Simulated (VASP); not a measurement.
Wanted: the native input for a VASP 6.6.1 run.

```yaml
Task: electric field gradients
Functional: PBE
Potentials_or_basis: VASP PAW PBE potentials, release 64 (Nb_sv)
Cutoff: 400 eV
k_mesh: 16 × 16 × 16
Occupations: fermi-dirac, width 0.08 eV
Spin: no spin polarisation
Dipole_correction: no
Further_INCAR_settings: ALGO = Normal; EDIFF = 1e-08; NBANDS = 12
```

The structure of Nb lies in POSCAR:

```
Nb
1.0
   -1.6658400098      1.6658400098      1.6658400098
    1.6658400098     -1.6658400098      1.6658400098
    1.6658400098      1.6658400098     -1.6658400098
Nb
1
Direct
    0.0000000000      0.0000000000      0.0000000000
```

These files were run (other wordings do the same):

INCAR

```
PREC = Accurate
ENCUT = 400
EDIFF = 1E-8
ISMEAR = -1
SIGMA = 0.08
LREAL = F
LASPH = T
NELM = 120
ALGO = Normal
ISIF = 2
LWAVE = F
LCHARG = F
GGA = PE
LEFG = T
NBANDS = 12
GGA_COMPAT = F
```

KPOINTS

```
regular mesh
0
Gamma
  16 16 16
```

Potentials or basis: VASP PAW PBE potentials, release 64 (Nb_sv).

Launch:

```bash
$ cat potpaw_PBE.64/Nb_sv/POTCAR > POTCAR
$ mpirun -np 1 vasp_std > vasp.out
```

Results of the run:

```json
{"Pressure": "-4.1 GPa", "Band gap on the k mesh": "zero (an odd number of electrons rules out a gap without spin polarisation)", "Largest electric field gradient by atom": "under 0.05 V/Å² on every atom"}
```

Caveat: the cell stands under tension.

Run time: 23 s on 1 thread of Intel Xeon 8481C (shared host), peak memory 0.14 GiB.
